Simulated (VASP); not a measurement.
LiH2BrO, 20 atoms in the cell. Symmetry: Cmcm, No. 63, orthorhombic system. Conventional cell: a = 8.062 Å, b = 7.994 Å, c = 7.946 Å, α = 90.00°, β = 90.00°, γ = 90.00°. Within 2.8 Å of Li (site symmetry m2m) lie 2 O at 2.04 Å and 4 H at 2.60 Å and 2 Br at 2.71 Å. Li (site symmetry 2/m) has 2 O at 2.06 Å and 4 H at 2.62 Å within 2.7 Å. Within 1.3 Å of H (site symmetry 1) lie 1 O at 0.99 Å. Br (site symmetry m) has 2 H at 2.36 Å and 4 Li at 2.71 to 2.98 Å within 3.1 Å. O (site symmetry m) has 2 H at 0.99 Å within 1.3 Å. 

```yaml
Program: VASP 6.6.1
Task: single point
Functional: PBE
Potentials_or_basis: VASP PAW PBE potentials, release 64 (Li_sv, H, Br, O)
Cutoff: 520 eV
k_mesh: 4 × 4 × 3
Occupations: fermi-dirac, width 0.02 eV
Spin: no spin polarisation
Dipole_correction: no
Further_INCAR_settings: LREAL = Auto; ALGO = Fast; EDIFF = 1e-06; NBANDS = 52
```

Potentials or basis: VASP PAW PBE potentials, release 64 (Li_sv, H, Br, O).

Run with:

```bash
$ cat potpaw_PBE.64/Li_sv/POTCAR potpaw_PBE.64/H/POTCAR potpaw_PBE.64/Br/POTCAR potpaw_PBE.64/O/POTCAR > POTCAR
$ mpirun -np 1 vasp_std > vasp.out
```

Hardware: 1 thread of Intel(R) Xeon(R) Platinum 8488C (Sapphire Rapids) (shared host).

How long does it take, and how much memory?

Wall time 7.5 min on 1 thread of Intel(R) Xeon(R) Platinum 8488C (Sapphire Rapids) (shared host), peak memory 0.38 GiB. Counts: scf iterations 22, k points 14.
